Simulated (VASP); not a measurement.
# CoPtO2 (R-3m) in VASP: single point with PBE+U

Aim: the single point of CoPtO2 with PBE+U.

All numbers are computed with VASP 6.6.1; they aren't measurements. Logs are shortened: lines on timing, memory, paths and dates and some standing lists are left out, and cuts for length are marked.

### 1 The cell of the first run

It takes space group R-3m (No. 166, trigonal). Conventional cell: a = 2.973 Å, b = 2.973 Å, c = 18.188 Å, α = 90.00°, β = 90.00°, γ = 120.00°. Within 2.6 Å of Co (site symmetry -3m) lie 6 O at 1.98 Å. Within 2.7 Å of Pt (site symmetry -3m) lie 2 O at 2.05 Å. Within 2.7 Å of O (site symmetry 3m) lie 3 Co at 1.98 Å and 1 Pt at 2.05 Å and 3 O at 2.61 Å.

### 2 Single point, PBE+U (11.60 Å³/atom)

INCAR reads:

```
ALGO = Normal
EDIFF = 1E-6
ENCUT = 520
GGA = PE
ISIF = 2
ISMEAR = 0
LASPH = T
LCHARG = T
LDAU = T
LDAUJ = 0 0 0
LDAUL = 2 -1 -1
LDAUPRINT = 1
LDAUTYPE = 2
LDAUU = 3.32 0 0
LELF = T
LMAXMIX = 4
LREAL = F
LVHAR = T
LWAVE = F
NBANDS = 24
NELM = 150
PREC = Accurate
SIGMA = 0.1
```

KPOINTS reads:

```
k-points
0
Gamma
  18 18 18
```

POSCAR reads:

```
CoPtO2
1.0
    1.4866975515      0.8583452315      6.0625433095
   -1.4866975515      0.8583452315      6.0625433095
    0.0000000000     -1.7166904631      6.0625433095
Co Pt O
1 1 2
Direct
    0.5000000000      0.5000000000      0.5000000000
    0.0000000000      0.0000000000      0.0000000000
    0.8873043004      0.8873043004      0.8873043004
    0.1126956996      0.1126956996      0.1126956996
```

Potentials or basis: VASP PAW PBE potentials, release 64 (Co, Pt, O).

The run is started by

```sh
$ cat potpaw_PBE.64/Co/POTCAR potpaw_PBE.64/Pt/POTCAR potpaw_PBE.64/O/POTCAR > POTCAR
$ mpirun -np 1 vasp_std > vasp.out
```

OUTCAR:

```text
EDIFF = 1E-6
   ENCUT = 520
   GGA = PE
   ISIF = 2
   ISMEAR = 0
   LASPH = T
   LREAL = F
   NELM = 150
   PREC = Accurate

 ion  position               nearest neighbor table
   1  0.500  0.500  0.500-   4 1.98   3 1.98   4 1.98   4 1.98   3 1.98   3 1.98
   2  0.000  0.000  0.000-   3 2.05   4 2.05
   3  0.887  0.887  0.887-   1 1.98   1 1.98   1 1.98   2 2.05
   4  0.113  0.113  0.113-   1 1.98   1 1.98   1 1.98   2 2.05

  LATTYP: Found a trigonal (rhomboedric) cell.
 ALAT       =     6.3009092618
 COS(alpha) =     0.8886554929

  Lattice vectors:

 A1 = (   1.4866975515,   0.8583452315,   6.0625433095)
 A2 = (  -1.4866975515,   0.8583452315,   6.0625433095)
 A3 = (   0.0000000000,  -1.7166904631,   6.0625433095)

Analysis of symmetry for initial positions (statically):
=====================================================================
 Subroutine PRICEL returns:
 Original cell was already a primitive cell.

 Routine SETGRP: Setting up the symmetry group for a
 trigonal (rhombohedral) supercell.

 Subroutine GETGRP returns: Found 12 space group operations
 (whereof 12 operations were pure point group operations)
 out of a pool of 12 trial point group operations.

The static configuration has the point symmetry D_3d.

Analysis of symmetry for dynamics (positions and initial velocities):
=====================================================================
 Subroutine PRICEL returns:
 Original cell was already a primitive cell.

 Routine SETGRP: Setting up the symmetry group for a
 trigonal (rhombohedral) supercell.

 Subroutine GETGRP returns: Found 12 space group operations
 (whereof 12 operations were pure point group operations)
 out of a pool of 12 trial point group operations.

The dynamic configuration has the point symmetry D_3d.

 Subroutine INISYM returns: Found 12 space group operations
 (whereof 12 operations are pure point group operations),
 and found     1 'primitive' translations

----------------------------------------------------------------------------------------

                                     Primitive cell

  volume of cell :      46.4185

  direct lattice vectors                    reciprocal lattice vectors
     1.486697552  0.858345231  6.062543309     0.336315883  0.194172066  0.054982425
    -1.486697552  0.858345231  6.062543309    -0.336315883  0.194172066  0.054982425
     0.000000000 -1.716690463  6.062543309     0.000000000 -0.388344131  0.054982425

  length of vectors
     6.300909262  6.300909262  6.300909262     0.392217072  0.392217072  0.392217072

  position of ions in fractional coordinates (direct lattice)
     0.500000000  0.500000000  0.500000000
     0.000000000  0.000000000  0.000000000
     0.887304300  0.887304300  0.887304300
     0.112695700  0.112695700  0.112695700

  ion indices of the primitive-cell ions
   primitive index   ion index
                 1           1
                 2           2
                 3           3
                 4           4

----------------------------------------------------------------------------------------

 KPOINTS: k-points

Automatic generation of k-mesh.
 Grid dimensions read from file:
 generate k-points for:   18   18   18

 Generating k-lattice:

  Cartesian coordinates                     Fractional coordinates (reciprocal lattice)
[... 44 lines left out ...]
   total plane-waves  NPLWV = 110592
   dimension x,y,z NGX =    48 NGY =   48 NGZ =   48
   dimension x,y,z NGXF=    96 NGYF=   96 NGZF=   96
   ions per type =               1   1   2
   NGX,Y,Z   is equivalent  to a cutoff of  12.66, 12.66, 12.66 a.u.
   NGXF,Y,Z  is equivalent  to a cutoff of  25.33, 25.33, 25.33 a.u.
 SYSTEM =  unknown system
   PREC   = accura    normal or accurate (medium, high low for compatibility)
   ISTART =      0    job   : 0-new  1-cont  2-samecut
   ICHARG =      2    charge: 1-file 2-atom 10-const
   ISPIN  =      1    spin polarized calculation?
   LNONCOLLINEAR =      F non collinear calculations
   LSORBIT =      F    spin-orbit coupling
   LASPH  =      T    aspherical Exc in radial PAW
   ENCUT  =  520.0 eV  38.22 Ry    6.18 a.u.  11.72 11.72 11.72*2*pi/ulx,y,z
   NELM   =    150;   NELMIN=  2; NELMDL= -5     # of ELM steps
   EDIFF  = 0.1E-05   stopping-criterion for ELM
   LREAL  =      F    real-space projection
   EDIFFG = 0.1E-04   stopping-criterion for IOM
   NSW    =      0    number of steps for IOM
   IBRION =     -1    ionic relax: 0-MD 1-quasi-New 2-CG
   NFREE  =      0    steps in history (QN), initial steepest desc. (CG)
   ISIF   =      2    stress and relaxation
   ISYM   =      2    0-nonsym 1-usesym 2-fastsym
   POTIM  = 0.5000    time-step for ionic-motion
   TEBEG  =    0.0;   TEEND  =   0.0 temperature during run
   PSTRESS=    0.0 pullay stress
   NELECT =      31.0000    total number of electrons
   NUPDOWN=      -1.0000    fix difference up-down
   EMIN   =  10.00;   EMAX   =-10.00  energy-range for DOS
   EFERMI =   0.00;   METHOD = LEGACY
   ISMEAR =     0;   SIGMA  =   0.10  broadening in eV -4-tet -1-fermi 0-gaus
   EFERMI_NEDOS =   21; number of points for ismear=-14 and -15
   IALGO  =     38    algorithm
   IMIX   =      4    mixing-type and parameters
     AMIX     =   0.40;   BMIX     =  1.00
     AMIX_MAG =   1.60;   BMIX_MAG =  1.00
  volume/ion in A,a.u.               =      11.60        78.31
  Fermi-wavevector in a.u.,A,eV,Ry     =   1.430974  2.704149 27.860477  2.047687
  Thomas-Fermi vector in A             =   2.550761
   LORBIT       =      0    0 simple, 1 ext, 2 COOP (PROOUT), +10 PAW based schemes
 LDA+U is selected, type is set to LDAUTYPE =  2
   angular momentum for each species LDAUL =     2   -1   -1
   U (eV)           for each species LDAUU =   3.3  0.0  0.0
   J (eV)           for each species LDAUJ =   0.0  0.0  0.0
   GGA     = PE    functional components
   LHFCALC =     F    Hartree Fock is set to
   AEXX    =    0.0000 exact exchange contribution
   IVDW    =     0    specifies the selected vdW correction
   LEPSILON=     F    determine dielectric tensor
   LRPA    =     F    only Hartree local field effects (RPA)
 non-spin polarized calculation
 Gauss-broadening in eV      SIGMA  =   0.10
  energy-cutoff  :      520.00
  volume of cell :       46.42
 maximum number of plane-waves:      1285
   NGX = 23   NGY = 23   NGZ = 23

atom =   1  type =  1  l = 2

 onsite density matrix

spin component  1

  0.7584  0.0000  0.0000  0.2809  0.0000
  0.0000  0.5771 -0.0000  0.0000  0.2809
  0.0000 -0.0000  0.9635 -0.0000 -0.0000
  0.2809  0.0000 -0.0000  0.5771  0.0000
  0.0000  0.2809 -0.0000  0.0000  0.7584

spin component  2

  0.7584  0.0000  0.0000  0.2809  0.0000
  0.0000  0.5771 -0.0000  0.0000  0.2809
  0.0000 -0.0000  0.9635 -0.0000 -0.0000
  0.2809  0.0000 -0.0000  0.5771  0.0000
  0.0000  0.2809 -0.0000  0.0000  0.7584

 occupancies and eigenvectors

  o =  0.3726  v =  0.0000 -0.8084  0.0000 -0.0000  0.5886  0.0000  0.0000  0.0000  0.0000  0.0000      0.0000  0.0000  0.0000  0.0000  0.0000  0.0000  0.0000  0.0000  0.0000  0.0000
  o =  0.3726  v =  0.0000  0.0000  0.0000  0.0000  0.0000  0.0000 -0.8084  0.0000 -0.0000  0.5886      0.0000  0.0000  0.0000  0.0000  0.0000  0.0000  0.0000  0.0000  0.0000  0.0000
  o =  0.3726  v =  0.0000  0.0000  0.0000  0.0000  0.0000 -0.5886  0.0000  0.0000  0.8084  0.0000      0.0000  0.0000  0.0000  0.0000  0.0000  0.0000  0.0000  0.0000  0.0000  0.0000
  o =  0.3726  v = -0.5886  0.0000  0.0000  0.8084  0.0000  0.0000  0.0000  0.0000  0.0000  0.0000      0.0000  0.0000  0.0000  0.0000  0.0000  0.0000  0.0000  0.0000  0.0000  0.0000
  o =  0.9629  v =  0.0000  0.0000  0.0000  0.0000  0.0000  0.0000  0.5886  0.0000  0.0000  0.8084      0.0000  0.0000  0.0000  0.0000  0.0000  0.0000  0.0000  0.0000  0.0000  0.0000
  o =  0.9629  v =  0.0000  0.5886  0.0000  0.0000  0.8084  0.0000  0.0000  0.0000  0.0000  0.0000      0.0000  0.0000  0.0000  0.0000  0.0000  0.0000  0.0000  0.0000  0.0000  0.0000
  o =  0.9629  v = -0.8084  0.0000 -0.0000 -0.5886 -0.0000  0.0000  0.0000  0.0000  0.0000  0.0000      0.0000  0.0000  0.0000  0.0000  0.0000  0.0000  0.0000  0.0000  0.0000  0.0000
  o =  0.9629  v =  0.0000  0.0000  0.0000  0.0000  0.0000 -0.8084  0.0000 -0.0000 -0.5886 -0.0000      0.0000  0.0000  0.0000  0.0000  0.0000  0.0000  0.0000  0.0000  0.0000  0.0000
  o =  0.9635  v =  0.0000  0.0000 -1.0000  0.0000  0.0000  0.0000  0.0000  0.0000  0.0000  0.0000      0.0000  0.0000  0.0000  0.0000  0.0000  0.0000  0.0000  0.0000  0.0000  0.0000
  o =  0.9635  v =  0.0000  0.0000  0.0000  0.0000  0.0000  0.0000  0.0000 -1.0000  0.0000  0.0000      0.0000  0.0000  0.0000  0.0000  0.0000  0.0000  0.0000  0.0000  0.0000  0.0000

 number of electron      30.9999997 magnetization

 Free energy of the ion-electron system (eV)
  ---------------------------------------------------
  ext. energy  EPLUGINS =         0.00000000
  ---------------------------------------------------
  free energy    TOTEN  =       -24.14988417 eV

  energy without entropy =      -24.14614917  energy(sigma->0) =      -24.14801667

 E-fermi :   6.7121     XC(G=0): -11.9487

 val. band max:        6.7007298938   @ k =  -0.3333   0.5000   0.2778
 cond. band min:       6.7130513769   @ k =  -0.2778   0.2222   0.2222
 fundamental gap:      0.0123214830
 Fermi energy:         6.7120648652

 k-point     1 :       0.0000    0.0000    0.0000
  band No.  band energies     occupation
      1     -13.5694      2.00000
      2     -11.9652      2.00000
      3      -1.7464      2.00000
      4       0.9152      2.00000
      5       1.1221      2.00000
      6       1.1221      2.00000
[... 637 lines left out ...]
     23      19.8597      0.00000
     24      20.5247      0.00000

 [... further k-points ...]

------------------------ aborting loop because EDIFF is reached ----------------------------------------

  FORCE on cell =-STRESS in cart. coord.  units (eV):
  Direction    XX          YY          ZZ          XY          YZ          ZX
  --------------------------------------------------------------------------------------
  -------------------------------------------------------------------------------------
  Total       -5.0860414     -5.0860414     -4.9236414     -0.0000000      0.0000000      0.0000000
  in kB     -175.5495608   -175.5495607   -169.9441696     -0.0000000      0.0000000      0.0000000
  external PRESSURE =    -173.6810970 kB  Pullay stress =       0.0000000 kB

 VOLUME and BASIS-vectors are now :
 -----------------------------------------------------------------------------
  energy-cutoff  :      520.00
  volume of cell :       46.42
      direct lattice vectors                 reciprocal lattice vectors
     1.486697552  0.858345231  6.062543309     0.336315883  0.194172066  0.054982425
    -1.486697552  0.858345231  6.062543309    -0.336315883  0.194172066  0.054982425
     0.000000000 -1.716690463  6.062543309     0.000000000 -0.388344131  0.054982425

 POSITION                                       TOTAL-FORCE (eV/Angst)
 -----------------------------------------------------------------------------------
      0.00000     -0.00000      9.09381        -0.000000     -0.000000      0.000000
      0.00000      0.00000      0.00000         0.000000      0.000000     -0.000000
      0.00000     -0.00000     16.13796         0.000000      0.000000     -0.040896
      0.00000     -0.00000      2.04967         0.000000     -0.000000      0.040896
 -----------------------------------------------------------------------------------
    total drift:                               -0.000000      0.000000     -0.000000

  FREE ENERGIE OF THE ION-ELECTRON SYSTEM (eV)
  ---------------------------------------------------
  free  energy   TOTEN  =       -24.1498841655 eV

  energy  without entropy=      -24.1461491728  energy(sigma->0) =      -24.14801667
```

Wall time 51 min (1 thread of Oxide Virtual Turin-like, shared host); peak memory 0.82 GiB.

What came out:

```yaml
Free_energy: -24.1499 eV
Pressure: -17.4 GPa
Largest_force: 0.041 eV/Å
Band_gap_on_the_k_mesh: zero (an odd number of electrons rules out a gap without spin polarisation)
```

Forces on the atoms (eV/Å):
```
Co   0.000  0.000  0.000
Pt   0.000  0.000  0.000
O    0.000  0.000 -0.041
O    0.000  0.000  0.041
```

Levels at points of the mesh, in eV from the Fermi level:
| k point | band 12 | band 13 | band 14 | band 15 | band 16 | band 17 | band 18 | band 19 | band 20 | band 21 |
| --- | --- | --- | --- | --- | --- | --- | --- | --- | --- | --- |
| (0.00, 0.00, 0.00) | -2.44 | -2.43 | -2.43 | -1.31 | -1.31 | 1.87 | 1.87 | 2.51 | 5.67 | 8.28 |
| (0.50, 0.00, 0.00) | -2.21 | -1.94 | -1.08 | 0.00 | 1.02 | 1.21 | 1.45 | 2.80 | 6.35 | 9.58 |
| (0.50, 0.50, 0.00) | -2.52 | -1.89 | -1.56 | 0.00 | 0.27 | 1.81 | 1.92 | 2.85 | 6.94 | 9.00 |
| (0.50, 0.50, 0.50) | -2.45 | -2.45 | -1.87 | -0.50 | -0.50 | 1.52 | 1.52 | 3.93 | 4.43 | 8.56 |

Eigenvalues of the final occupation matrices:
| site | spin | trace | eigenvalues |
| --- | --- | --- | --- |
| site 1 d | 1 | 3.63 | 0.37 0.37 0.96 0.96 0.96 |
| site 1 d | 2 | 3.63 | 0.37 0.37 0.96 0.96 0.96 |

Caveat: the cell stands under tension; spin-orbit coupling is left out, which moves the levels of the heavy elements; an odd number of electrons without spin polarisation forces a metal; a magnetic or distorted state may lie lower; the run has no spin polarisation; U without spin polarisation on a metal has little footing. Spin polarisation is off, so any magnetic state and its effect on volume and gap are missing.
